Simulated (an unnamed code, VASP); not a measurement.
## Two plane-wave programs on Mg5SiN2

```
Mg Si N
1.0
    -1.97663    1.97663    8.37801
     1.97663   -1.97663    8.37801
     1.97663    1.97663   -8.37801
Mg Si N
5 1 2
Direct
  0.41270 0.91270 0.50000
  0.87210 0.37210 0.50000
  0.08730 0.58730 0.50000
  0.62790 0.12790 0.50000
  0.25000 0.75000 0.50000
  0.00000 0.00000 0.00000
  0.33021 0.33021 0.00000
  0.66979 0.66979 0.00000
```

Change from the starting cell: built by hand: vacancy-ordered antifluorite, (001) Si-N-N layers (I-4m2, No. 119).

Alike in both runs: functional PBE; k mesh 12 × 12 × 12; occupations gaussian, width 0.1 eV; no spin polarisation.

The unnamed code relaxed the structure, and its values are those at the end. VASP's run is a single point on that final structure, the one shown.

|  | VASP | unnamed code |
| --- | --- | --- |
| version | VASP 6.6.1 | unnamed code |
| potentials or method | VASP PAW PBE potentials, release 64 (Mg, Si, N) | scalar-relativistic, plane waves, PAW |
| plane-wave cutoff (eV) | 520 | 420 |
| valence electrons in the cell | 24 | 64 |

```tsv
	VASP	unnamed code	unnamed code less VASP
gap on the k mesh at the Fermi level (eV)	none	none	-
pressure (GPa)	-0.2	0.0	+0.16
rms of the force components (eV/Å)	0.004	0.001	-0.0039
```

A gap of «none» marks a metal or a gap that the smearing closes. With one functional, cell and mesh, what is left measures potentials, basis and numerics. VASP's potentials hold 24 valence electrons a cell and the unnamed code's 64, so a difference there can come from the potentials and not from the codes.

Cost of the runs:

- unnamed code: 5.2 min of wall time on 1 thread of an Intel Xeon Platinum 8259CL (Skylake/Cascade Lake), started by `dft run input.yaml --threads 1 --pin off --max-ram 2560MiB --backend cpu --events-out ev --progress --plain --runs-dir out`.

Each run was timed once on a host shared with other jobs, which can slow it. The unnamed code's time covers its whole relaxation, of 5 steps. The unnamed code was a development build. These times show the scale of the cost.
